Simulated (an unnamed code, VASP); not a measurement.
One calculation of HfMg3Cu, two programs

```xyz
5
Lattice="4.7541 0.0000 0.0000 0.0000 4.7541 0.0000 0.0000 0.0000 4.7541" Properties=species:S:1:pos:R:3 pbc="T T T"
Mg    2.3770    0.0000    0.0000
Mg    0.0000    0.0000    2.3770
Mg    0.0000    2.3770    0.0000
Hf    2.3770    2.3770    2.3770
Cu    0.0000    0.0000    0.0000
```

Change from the starting cell: species swapped into the NdAlO3 type (Pm-3m, No. 221).

Alike in both runs: functional PBE; k mesh 8 × 8 × 8; occupations gaussian, width 0.1 eV; no spin polarisation.

The unnamed code relaxed the structure, and its values are those at the end. VASP's run is a single point on that final structure, the one shown.

|  | VASP | unnamed code |
| --- | --- | --- |
| version | VASP 6.6.1 | unnamed code |
| potentials or method | VASP PAW PBE potentials, release 64 (Mg, Hf_pv, Cu), cutoff 520 eV | scalar-relativistic, plane waves, PAW |
| valence electrons in the cell | 27 | 75 |

```tsv
	VASP	unnamed code	unnamed code less VASP
gap on the k mesh at the Fermi level (eV)	none	none	-
pressure (GPa)	-0.1	0.0	+0.13
```

A gap of «none» marks a metal or a gap that the smearing closes. VASP's potentials hold 27 valence electrons a cell and the unnamed code's 75, so a difference there can come from the potentials and not from the codes.

Neither program's run includes spin-orbit coupling.

Cost of the runs:

|  | unnamed code | VASP |
| --- | --- | --- |
| wall time | 19 s | not given |
| run on | 1 thread | 1 core |
| processor | Intel Xeon Platinum 8375C (Ice Lake) | Intel Xeon Platinum 8488C (Sapphire Rapids) |
| launch command | `dft run input.yaml --threads 1 --pin off --max-ram 2048MiB --backend cpu --events-out ev --progress --plain --runs-dir out` | `mpirun -np 1 vasp_std > vasp.out` |

Each time is that of a single run on a shared host, so it is rough. The unnamed code's time covers its whole relaxation, of 3 steps. The unnamed code was a development build.
